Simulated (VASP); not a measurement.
# Si2Ni (Fm-3m) in VASP: single point with LDA

Aim: the single point of Si2Ni with LDA.

All numbers are computed with VASP 6.6.1; they aren't measurements. Logs are shortened: lines on timing, memory, paths and dates and some standing lists are left out, and cuts for length are marked.

## (1) The cell of the first run

Symmetry: Fm-3m, No. 225, cubic system. Conventional cell: a = 5.351 Å, b = 5.351 Å, c = 5.351 Å, α = 90.00°, β = 90.00°, γ = 90.00°. Within 3.1 Å of Ni (site symmetry m-3m) lie 8 Si at 2.32 Å. Within 3.1 Å of Si (site symmetry -43m) lie 4 Ni at 2.32 Å and 6 Si at 2.68 Å.

## (2) Single point, LDA

File INCAR:

```
SYSTEM = Si2Ni
  PREC = Accurate
  ENCUT = 600
  EDIFF = 1E-6
  ISMEAR = 0
  SIGMA = 0.1
  LREAL = .FALSE.
  LASPH = .TRUE.
  NELM = 120
  ALGO = Normal
  ISIF = 2
  LWAVE = .FALSE.
  LCHARG = .FALSE.
  GGA = CA
  NBANDS = 16
  GGA_COMPAT = .FALSE.
```

File KPOINTS:

```
Automatic mesh
0
G
  14 14 14
  0 0 0
```

File POSCAR:

```
Si2Ni
1.0
    0.0000000000      2.6756174112      2.6756174112
    2.6756174112      0.0000000000      2.6756174112
    2.6756174112      2.6756174112      0.0000000000
Ni Si
1 2
Direct
    0.0000000000      0.0000000000      0.0000000000
    0.2500000000      0.2500000000      0.2500000000
    0.7500000000      0.7500000000      0.7500000000
```

Potentials or basis: VASP PAW LDA potentials, release 64 (Ni, Si).

Run with:

```
cat potpaw_LDA.64/Ni/POTCAR potpaw_LDA.64/Si/POTCAR > POTCAR
mpirun -np 1 vasp_std > vasp.out
```

OUTCAR:

```text
SYSTEM = Si2Ni
   PREC = Accurate
   ENCUT = 600
   EDIFF = 1E-6
   ISMEAR = 0
   LREAL = .FALSE.
   LASPH = .TRUE.
   NELM = 120
   ISIF = 2
   GGA = CA

 ion  position               nearest neighbor table
   1  0.000  0.000  0.000-   3 2.32   3 2.32   3 2.32   2 2.32   2 2.32   2 2.32   3 2.32   2 2.32

   2  0.250  0.250  0.250-   1 2.32   1 2.32   1 2.32   1 2.32   3 2.68   3 2.68   3 2.68   3 2.68
                             3 2.68   3 2.68
   3  0.750  0.750  0.750-   1 2.32   1 2.32   1 2.32   1 2.32   2 2.68   2 2.68   2 2.68   2 2.68
                             2 2.68   2 2.68

  LATTYP: Found a face centered cubic cell.
 ALAT       =     5.3512348224

  Lattice vectors:

 A1 = (   0.0000000000,   2.6756174112,   2.6756174112)
 A2 = (   2.6756174112,   0.0000000000,   2.6756174112)
 A3 = (   2.6756174112,   2.6756174112,   0.0000000000)

Analysis of symmetry for initial positions (statically):
=====================================================================
 Subroutine PRICEL returns:
 Original cell was already a primitive cell.

 Routine SETGRP: Setting up the symmetry group for a
 face centered cubic supercell.

 Subroutine GETGRP returns: Found 48 space group operations
 (whereof 48 operations were pure point group operations)
 out of a pool of 48 trial point group operations.

The static configuration has the point symmetry O_h .

Analysis of symmetry for dynamics (positions and initial velocities):
=====================================================================
 Subroutine PRICEL returns:
 Original cell was already a primitive cell.

 Routine SETGRP: Setting up the symmetry group for a
 face centered cubic supercell.

 Subroutine GETGRP returns: Found 48 space group operations
 (whereof 48 operations were pure point group operations)
 out of a pool of 48 trial point group operations.

The dynamic configuration has the point symmetry O_h .

 Subroutine INISYM returns: Found 48 space group operations
 (whereof 48 operations are pure point group operations),
 and found     1 'primitive' translations

----------------------------------------------------------------------------------------

                                     Primitive cell

  volume of cell :      38.3091

  direct lattice vectors                    reciprocal lattice vectors
     0.000000000  2.675617411  2.675617411    -0.186872756  0.186872756  0.186872756
     2.675617411  0.000000000  2.675617411     0.186872756 -0.186872756  0.186872756
     2.675617411  2.675617411  0.000000000     0.186872756  0.186872756 -0.186872756

  length of vectors
     3.783894431  3.783894431  3.783894431     0.323673108  0.323673108  0.323673108

  position of ions in fractional coordinates (direct lattice)
     0.000000000  0.000000000  0.000000000
     0.250000000  0.250000000  0.250000000
     0.750000000  0.750000000  0.750000000

  ion indices of the primitive-cell ions
   primitive index   ion index
                 1           1
                 2           2
                 3           3

----------------------------------------------------------------------------------------

 KPOINTS: Automatic mesh

Automatic generation of k-mesh.
 Grid dimensions read from file:
 generate k-points for:   14   14   14

 Generating k-lattice:

  Cartesian coordinates                     Fractional coordinates (reciprocal lattice)
    -0.013348054  0.013348054  0.013348054     0.071428571  0.000000000  0.000000000
     0.013348054 -0.013348054  0.013348054     0.000000000  0.071428571  0.000000000
     0.013348054  0.013348054 -0.013348054     0.000000000  0.000000000  0.071428571

  Length of vectors
     0.023119508  0.023119508  0.023119508

  Shift w.r.t. Gamma in fractional coordinates (k-lattice)
     0.000000000  0.000000000  0.000000000

 Subroutine IBZKPT returns following result:
 ===========================================

 Found    104 irreducible k-points:

 Following reciprocal coordinates:
            Coordinates               Weight
  0.000000  0.000000  0.000000      1.000000
  0.071429  0.000000  0.000000      8.000000
  0.142857  0.000000  0.000000      8.000000
  0.214286  0.000000  0.000000      8.000000
  0.285714  0.000000  0.000000      8.000000
  0.357143  0.000000  0.000000      8.000000
[... 16 lines left out ...]
  0.214286  0.142857  0.000000     24.000000
  0.285714  0.142857  0.000000     24.000000
 [... further k-points ...]
   k-points           NKPTS =    104   k-points in BZ     NKDIM =    104   number of bands    NBANDS=     16
   number of dos      NEDOS =    301   number of ions     NIONS =      3
   total plane-waves  NPLWV =  27000
   dimension x,y,z NGX =    30 NGY =   30 NGZ =   30
   dimension x,y,z NGXF=    60 NGYF=   60 NGZF=   60
   ions per type =               1   2
   NGX,Y,Z   is equivalent  to a cutoff of  13.18, 13.18, 13.18 a.u.
   NGXF,Y,Z  is equivalent  to a cutoff of  26.36, 26.36, 26.36 a.u.
 SYSTEM =  Si2Ni
   PREC   = accura    normal or accurate (medium, high low for compatibility)
   ISTART =      0    job   : 0-new  1-cont  2-samecut
   ICHARG =      2    charge: 1-file 2-atom 10-const
   ISPIN  =      1    spin polarized calculation?
   LNONCOLLINEAR =      F non collinear calculations
   LSORBIT =      F    spin-orbit coupling
   LASPH  =      T    aspherical Exc in radial PAW
   ENCUT  =  600.0 eV  44.10 Ry    6.64 a.u.   7.56  7.56  7.56*2*pi/ulx,y,z
   NELM   =    120;   NELMIN=  2; NELMDL= -5     # of ELM steps
   EDIFF  = 0.1E-05   stopping-criterion for ELM
   LREAL  =      F    real-space projection
   EDIFFG = 0.1E-04   stopping-criterion for IOM
   NSW    =      0    number of steps for IOM
   IBRION =     -1    ionic relax: 0-MD 1-quasi-New 2-CG
   NFREE  =      0    steps in history (QN), initial steepest desc. (CG)
   ISIF   =      2    stress and relaxation
   ISYM   =      2    0-nonsym 1-usesym 2-fastsym
   POTIM  = 0.5000    time-step for ionic-motion
   TEBEG  =    0.0;   TEEND  =   0.0 temperature during run
   PSTRESS=    0.0 pullay stress
   NELECT =      18.0000    total number of electrons
   NUPDOWN=      -1.0000    fix difference up-down
   EMIN   =  10.00;   EMAX   =-10.00  energy-range for DOS
   EFERMI =   0.00;   METHOD = LEGACY
   ISMEAR =     0;   SIGMA  =   0.10  broadening in eV -4-tet -1-fermi 0-gaus
   EFERMI_NEDOS =   21; number of points for ismear=-14 and -15
   IALGO  =     38    algorithm
   IMIX   =      4    mixing-type and parameters
     AMIX     =   0.40;   BMIX     =  1.00
     AMIX_MAG =   1.60;   BMIX_MAG =  1.00
  volume/ion in A,a.u.               =      12.77        86.17
  Fermi-wavevector in a.u.,A,eV,Ry     =   1.272716  2.405085 22.038814  1.619807
  Thomas-Fermi vector in A             =   2.405580
   LORBIT       =      0    0 simple, 1 ext, 2 COOP (PROOUT), +10 PAW based schemes
   GGA     = CA    functional components
   LHFCALC =     F    Hartree Fock is set to
   AEXX    =    0.0000 exact exchange contribution
   IVDW    =     0    specifies the selected vdW correction
   LEPSILON=     F    determine dielectric tensor
   LRPA    =     F    only Hartree local field effects (RPA)
 non-spin polarized calculation
 Gauss-broadening in eV      SIGMA  =   0.10
  energy-cutoff  :      600.00
  volume of cell :       38.31
 maximum number of plane-waves:      1299
   NGX = 15   NGY = 15   NGZ = 15

 number of electron      18.0000000 magnetization

 Free energy of the ion-electron system (eV)
  ---------------------------------------------------
  ext. energy  EPLUGINS =         0.00000000
  ---------------------------------------------------
  free energy    TOTEN  =       -19.90124992 eV

  energy without entropy =      -19.89691664  energy(sigma->0) =      -19.89908328

 E-fermi :  10.8611     XC(G=0): -11.8966

 val. band max:       10.7980583703   @ k =   0.4286   0.2857   0.0000
 cond. band min:      10.8710173706   @ k =  -0.2143   0.1429   0.0000
 fundamental gap:      0.0729590003
 Fermi energy:        10.8610927401

 k-point     1 :       0.0000    0.0000    0.0000
  band No.  band energies     occupation
      1      -3.2847      2.00000
      2       5.3825      2.00000
      3       5.3825      2.00000
      4       5.3825      2.00000
      5       7.1128      2.00000
      6       7.1128      2.00000
[... 8 lines left out ...]
     15      15.5686      0.00000
     16      15.5686      0.00000

 k-point     2 :       0.0714    0.0000    0.0000
  band No.  band energies     occupation
      1      -3.2074      2.00000
      2       5.2361      2.00000
      3       5.4073      2.00000
      4       5.4073      2.00000
      5       7.0979      2.00000
      6       7.0979      2.00000
[... 8 lines left out ...]
     15      15.2494      0.00000
     16      15.4221      0.00000

 k-point     3 :       0.1429    0.0000    0.0000
  band No.  band energies     occupation
      1      -2.9763      2.00000
      2       4.8157      2.00000
      3       5.4770      2.00000
      4       5.4770      2.00000
      5       7.0625      2.00000
      6       7.0625      2.00000
[... 8 lines left out ...]
     15      15.0800      0.00000
     16      15.4652      0.00000

 k-point     4 :       0.2143    0.0000    0.0000
  band No.  band energies     occupation
      1      -2.5946      2.00000
      2       4.1576      2.00000
      3       5.5761      2.00000
      4       5.5761      2.00000
      5       7.0333      2.00000
      6       7.0333      2.00000
[... 8 lines left out ...]
     15      15.7886      0.00000
     16      16.5143      0.00000

 k-point     5 :       0.2857    0.0000    0.0000
  band No.  band energies     occupation
      1      -2.0680      2.00000
      2       3.3077      2.00000
      3       5.6783      2.00000
      4       5.6783      2.00000
      5       7.0456      2.00000
      6       7.0456      2.00000
[... 8 lines left out ...]
     15      16.8403      0.00000
     16      17.5848      0.00000

 k-point     6 :       0.3571    0.0000    0.0000
  band No.  band energies     occupation
      1      -1.4068      2.00000
      2       2.3392      2.00000
      3       5.7551      2.00000
      4       5.7551      2.00000
      5       7.1228      2.00000
      6       7.1228      2.00000
[... 8 lines left out ...]
     15      18.0380      0.00000
     16      18.7284      0.00000
[... 267 lines left out ...]
 k-point    21 :      -0.0714    0.0714    0.0000
  band No.  band energies     occupation
      1      -3.0788      2.00000
      2       5.0324      2.00000
      3       5.3956      2.00000
      4       5.4710      2.00000
      5       7.0338      2.00000
      6       7.1151      2.00000
[... 8 lines left out ...]
     15      15.0105      0.00000
     16      15.8607      0.00000

 k-point    22 :       0.1429    0.1429    0.0000
  band No.  band energies     occupation
      1      -2.8736      2.00000
      2       4.8706      2.00000
      3       5.4307      2.00000
      4       5.4307      2.00000
      5       6.8456      2.00000
      6       7.1900      2.00000
[... 8 lines left out ...]
     15      16.2424      0.00000
     16      16.2424      0.00000

 k-point    23 :       0.2143    0.1429    0.0000
  band No.  band energies     occupation
      1      -2.5934      2.00000
      2       4.5092      2.00000
      3       5.4784      2.00000
      4       5.5020      2.00000
      5       6.6982      2.00000
      6       7.2194      2.00000
[... 8 lines left out ...]
     15      16.9479      0.00000
     16      17.0530      0.00000

 k-point    24 :       0.2857    0.1429    0.0000
  band No.  band energies     occupation
      1      -2.1652      2.00000
      2       3.9038      2.00000
      3       5.5591      2.00000
      4       5.5961      2.00000
      5       6.5774      2.00000
      6       7.2493      2.00000
[... 8 lines left out ...]
     15      17.9492      0.00000
     16      18.2004      0.00000

 [... further k-points ...]

------------------------ aborting loop because EDIFF is reached ----------------------------------------

  FORCE on cell =-STRESS in cart. coord.  units (eV):
  Direction    XX          YY          ZZ          XY          YZ          ZX
  --------------------------------------------------------------------------------------
  -------------------------------------------------------------------------------------
  Total        0.0322274      0.0322274      0.0322274      0.0000000      0.0000000     -0.0000000
  in kB        1.3478253      1.3478253      1.3478253      0.0000000      0.0000000     -0.0000000
  external PRESSURE =       1.3478253 kB  Pullay stress =       0.0000000 kB

 VOLUME and BASIS-vectors are now :
 -----------------------------------------------------------------------------
  energy-cutoff  :      600.00
  volume of cell :       38.31
      direct lattice vectors                 reciprocal lattice vectors
     0.000000000  2.675617411  2.675617411    -0.186872756  0.186872756  0.186872756
     2.675617411  0.000000000  2.675617411     0.186872756 -0.186872756  0.186872756
     2.675617411  2.675617411  0.000000000     0.186872756  0.186872756 -0.186872756

 POSITION                                       TOTAL-FORCE (eV/Angst)
 -----------------------------------------------------------------------------------
      0.00000      0.00000      0.00000        -0.000000      0.000000      0.000000
      1.33781      1.33781      1.33781        -0.000000     -0.000000     -0.000000
      4.01343      4.01343      4.01343         0.000000      0.000000      0.000000
 -----------------------------------------------------------------------------------
    total drift:                                0.000000     -0.000000     -0.000000

  FREE ENERGIE OF THE ION-ELECTRON SYSTEM (eV)
  ---------------------------------------------------
  free  energy   TOTEN  =       -19.9012499247 eV

  energy  without entropy=      -19.8969166386  energy(sigma->0) =      -19.89908328
```

It took 63 s on 1 thread of Intel Xeon (Emerald Rapids), shared host; peak memory 0.2 GiB.

What came out:

* Free energy: -19.9012 eV
* Pressure: 0.1 GPa
* Band gap on the k mesh: zero (bands 9 and 10 overlap by 2.16 eV)

Spin polarisation is off, so any magnetic state and its effect on volume and gap are missing.

The gap in the log of VASP goes by the Fermi energy; the results here count the filled bands.